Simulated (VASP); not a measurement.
Here is a VASP 6.6.1 calculation.

The input INCAR:

```
ALGO     = Normal         # electronic algorithm
EDIFF    = 1E-8           # SCF threshold, eV
ENCUT    = 520            # plane-wave cutoff, eV
GGA      = PE             # functional
ISIF     = 2              # what is computed and relaxed
ISMEAR   = -1             # smearing method
LASPH    = T              # aspherical terms in the spheres
LCHARG   = F              # write CHGCAR
LEFG     = T            
LREAL    = Auto         
LUSENCCL = F            
LWAVE    = F              # write WAVECAR
NBANDS   = 179            # bands
NELM     = 100            # most SCF steps
PREC     = Accurate       # precision mode
SIGMA    = 0.01           # smearing width, eV
```

File KPOINTS:

```
k-points
0
Gamma
  4 3 2
```

The input POSCAR:

```
ZrW11S24
1.0
    6.3600000000      0.0000000000      0.0000000000
   -4.7700000000      8.2618823520      0.0000000000
    0.0000000000      0.0000000000     12.5000000000
Zr W S
1 11 24
Direct
    0.1666666666      0.2222222222      0.2500000000
    0.1666666666      0.5555555556      0.2500000000
    0.1666666666      0.8888888889      0.2500000000
    0.6666666666      0.2222222222      0.2500000000
    0.6666666666      0.5555555556      0.2500000000
    0.6666666666      0.8888888889      0.2500000000
    0.3333333334      0.1111111111      0.7500000000
    0.3333333334      0.4444444444      0.7500000000
    0.3333333334      0.7777777778      0.7500000000
    0.8333333334      0.1111111111      0.7500000000
    0.8333333334      0.4444444444      0.7500000000
    0.8333333334      0.7777777778      0.7500000000
    0.1666666666      0.2222222222      0.6250000000
    0.1666666666      0.5555555556      0.6250000000
    0.1666666666      0.8888888889      0.6250000000
    0.6666666666      0.2222222222      0.6250000000
    0.6666666666      0.5555555556      0.6250000000
    0.6666666666      0.8888888889      0.6250000000
    0.3333333334      0.1111111111      0.1250000000
    0.3333333334      0.4444444444      0.1250000000
    0.3333333334      0.7777777778      0.1250000000
    0.8333333334      0.1111111111      0.1250000000
    0.8333333334      0.4444444444      0.1250000000
    0.8333333334      0.7777777778      0.1250000000
    0.1666666666      0.2222222222      0.8750000000
    0.1666666666      0.5555555556      0.8750000000
    0.1666666666      0.8888888889      0.8750000000
    0.6666666666      0.2222222222      0.8750000000
    0.6666666666      0.5555555556      0.8750000000
    0.6666666666      0.8888888889      0.8750000000
    0.3333333334      0.1111111111      0.3750000000
    0.3333333334      0.4444444444      0.3750000000
    0.3333333334      0.7777777778      0.3750000000
    0.8333333334      0.1111111111      0.3750000000
    0.8333333334      0.4444444444      0.3750000000
    0.8333333334      0.7777777778      0.3750000000
```

Potentials or basis: VASP PAW PBE potentials, release 64 (Zr_sv, W_sv, S).

The run is started by

```console
$ cat potpaw_PBE.64/Zr_sv/POTCAR potpaw_PBE.64/W_sv/POTCAR potpaw_PBE.64/S/POTCAR > POTCAR
$ mpirun -np 1 vasp_std > vasp.out
```

**Question.** Estimate the band gap on the k mesh.

**Answer.** Zero (bands 155 and 156 overlap by 0.13 eV).

**Question.** What does it give for the largest force?

**Answer.** 1.527 eV/Å.

**Question.** What does it give for the pressure?

**Answer.** 4.7 GPa.

Stress tensor (GPa, compression positive):
```
5.07 0.04 0.00
0.04 5.05 0.00
0.00 0.00 4.03
```

Caveat: without QUAD_EFG the Cq values of the log hold for a quadrupole moment of 1 mb, not for the nuclei; spin-orbit coupling is left out, which moves the levels of the heavy elements.

The VASP run behind this (36 atoms in its input) took 3 min on one NVIDIA H100 GPU, with one MPI rank of Intel Xeon 8481C. The host was shared, so the time is rough.
